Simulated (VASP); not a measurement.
Runs of VASP 6.6.1 on SiGe3. Symmetry: R3m, No. 160, trigonal system. Conventional cell: a = 3.968 Å, b = 3.968 Å, c = 19.402 Å, α = 90.00°, β = 90.00°, γ = 120.00°. Within 3.2 Å of Si (site symmetry 3m) lie 4 Ge at 2.40 to 2.42 Å. Within 3.2 Å of Ge (site symmetry 3m) lie 4 Ge at 2.44 to 2.46 Å. Ge (site symmetry 3m) has 3 Si at 2.42 Å and 1 Ge at 2.46 Å within 3.2 Å. Ge (site symmetry 3m) has 1 Si at 2.40 Å and 3 Ge at 2.44 Å within 3.2 Å. 

| level | k mesh | gap on the mesh (eV) | pressure (GPa) | largest force (eV/Å) |
| --- | --- | --- | --- | --- |
| PBEsol | 4 × 4 × 4 | 0.31 | (a) | 0.04 |
| PBEsol | 2 × 2 × 2 | (b) | 2.8 | 0.39 |
| PBE | 6 × 6 × 6 | 0.39 | 2.5 | 0.06 |
| PBE | 2 × 2 × 2 | 0.34 | 5.5 | 0.45 |

Alike in all rows: task single point; potentials or basis VASP PAW PBE potentials, release 64 (Si, Ge_d); no spin polarisation; cell as given; cutoff (eV) 500; smearing gaussian 0.01 eV.

Task: Estimate the missing entries.

Result: (a) -0.1; (b) 0.27.

Caveats: some runs use coarse meshes; the PAW data sets were made with another functional, which shifts forces and pressure a little (at least some runs).

A k mesh can miss the band edges, and the runs leave out spin-orbit coupling on Ge.

Wall times with 4 atoms in the input: PBEsol single point (2 runs), 54 s to 1.7 min each; PBE single point (2 runs), 57 s to 3.3 min each. They ran on one MPI rank of Intel Xeon 8481C. Launch command: `mpirun -np 1 vasp_std > vasp.out`. Each time covers all that its run computed. The hosts were shared with other jobs.
